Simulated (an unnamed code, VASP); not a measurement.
**NaH in VASP and in the unnamed code**

Contents of INCAR:

```
PREC = Accurate
ENCUT = 600
EDIFF = 1E-6
ISMEAR = 0
SIGMA = 0.02
LREAL = False
LASPH = True
NELM = 60
ALGO = Normal
ISIF = 3
LWAVE = False
LCHARG = False
GGA = PE
IBRION = 2
NSW = 100
EDIFFG = -0.01
```

File KPOINTS:

```
Automatic mesh
0
Gamma
  6 6 6
```

Contents of POSCAR:

```
NaH
1.0
    4.7174062724      0.0000000000      0.0000000000
   -2.3587031362      4.0853936718      0.0000000000
    0.0000000000      0.0000000000      3.9878497144
Na H
1 1
Direct
    0.0000000000      0.0000000000      0.5000000000
    0.0000000000      0.0000000000      0.0000000000
```

Input for the unnamed code:

```yaml
crystal:
  lattice:
    - [4.7174062724, 0.0, 0.0]
    - [-2.3587031362, 4.0853936718, 0.0]
    - [0.0, 0.0, 3.9878497144]
  atoms:
    - { symbol: Na, position: [0.0, 0.0, 0.5] }
    - { symbol: H, position: [0.0, 0.0, 0.0] }
basis:
  ecutwfc: 420
kpoints:
  mp_grid: { grid: [6, 6, 6] }
hamiltonian:
  xc: pbe
scf:
  occupations: { method: gaussian, width: 0.02 }
output:
  forces: true
  stress: true
  eigenvalues: true
  write_density: true
  write_potential: true
  elf: true
  volumetric_format: npy
relax:
  adjacent_minimum: "off"
  f_tol: 0.01
  max_steps: 80
  cell: { stress_tol: 0.05 }
```

Alike in both runs: task relaxation of cell and atoms; functional PBE; k mesh 6 × 6 × 6; occupations gaussian, width 0.02 eV; no spin polarisation.

```csv
,VASP,unnamed code
version,VASP 6.6.1,unnamed code
potentials or method,"VASP PAW PBE potentials, release 64 (Na_pv, H), cutoff 600 eV","scalar-relativistic, plane waves, PAW"
valence electrons in the cell,8,10
```

VASP gave:

```
gap on the k mesh at the Fermi level, each at its own relaxed structure (eV) : 3.33
relaxed volume (Å³/atom)                                                     : 50.42
relaxed cell length with the largest relative difference (Å)                 : 5.386
```

Which values does the unnamed code return?

gap on the k mesh at the Fermi level, each at its own relaxed structure (eV): 3.37; relaxed volume (Å³/atom): 55.90; relaxed cell length with the largest relative difference (Å): 5.669.

One of these differences is far larger than is usual between the two programs; its cause wasn't traced. VASP's potentials hold 8 valence electrons a cell and the unnamed code's 10, so a difference there can come from the potentials and not from the codes. The unnamed code's warnings: xc potential rough in thin density.

Noted on VASP's run: the volume moved by over 15 %.

Time and hardware:

- unnamed code: 17 s of wall time on 1 thread of an Arm Neoverse V2, started by `dft run input.yaml --threads 1 --pin off --max-ram 2048MiB --backend cpu --events-out ev --progress --plain --runs-dir out`.

Each run was timed once on a host shared with other jobs, which can slow it. The unnamed code's time covers its whole relaxation, of 10 steps. The unnamed code was a development build. These times show the scale of the cost.
